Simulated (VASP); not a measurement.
Crystal: VO2.

```
CELL_PARAMETERS angstrom
4.53705 0.00000 0.00000
0.00000 4.53705 0.00000
0.00000 0.00000 3.06461
ATOMIC_POSITIONS crystal
V 0.50000 0.50000 0.50000
V 0.00000 0.00000 0.00000
O 0.20036 0.79964 0.50000
O 0.79964 0.20036 0.50000
O 0.70036 0.70036 0.00000
O 0.29964 0.29964 0.00000
```

Base run:

| Quantity | Value |
| --- | --- |
| Program | VASP 6.6.1 |
| Functional | BLYP |
| Dispersion | D3(BJ) |
| Potentials or basis | VASP PAW PBE potentials, release 64 (V_sv, O) |
| Cutoff | 600 eV |
| k mesh | 6 × 6 × 9 |
| Occupations | fermi-dirac, width 0.05 eV |
| Spin | collinear spin, ferromagnetic start |
| Starting moments | [2.0, 2.0, 0.0, 0.0, 0.0, 0.0] μB |

Its results: band gap on the k mesh zero (filled and empty bands overlap); pressure -13.8 GPa; net moment 2.00 μB per cell; site moments V +1.08; O -0.06 μB; largest force 0.205 eV/Å.

**Question.** The run is repeated on the same cell with these changes: dispersion from D3(BJ) to none. What comes out?

**Answer.** Band gap on the k mesh zero (filled and empty bands overlap); pressure -6.2 GPa; net moment 2.00 μB per cell; site moments V +1.08; O -0.06 μB; largest force 0.218 eV/Å.

Dispersion adds attraction, which lowers the pressure at fixed volume and, as a term added to the energy, leaves the levels alone.

Caveats: the PAW data sets were made with another functional, which shifts forces and pressure a little; semilocal functionals often make such compounds metallic where correlation or magnetic order opens a gap, which also shifts bond lengths; the stress differs along the axes, from -24 to -9 GPa (at least some runs); the stress differs along the axes, from -17 to -1 GPa (at least some runs).

Wall-clock times with 6 atoms in the input: BLYP+D3(BJ) single point, 1.8 min on one MPI rank of Intel Xeon 6975P-C (Granite Rapids); BLYP single point, 8.1 min on one MPI rank of virtual AMD Turin. Launch command: `mpirun -np 1 vasp_std > vasp.out`. Each time covers all that its run computed. The hosts were shared with other jobs, which can slow a run.
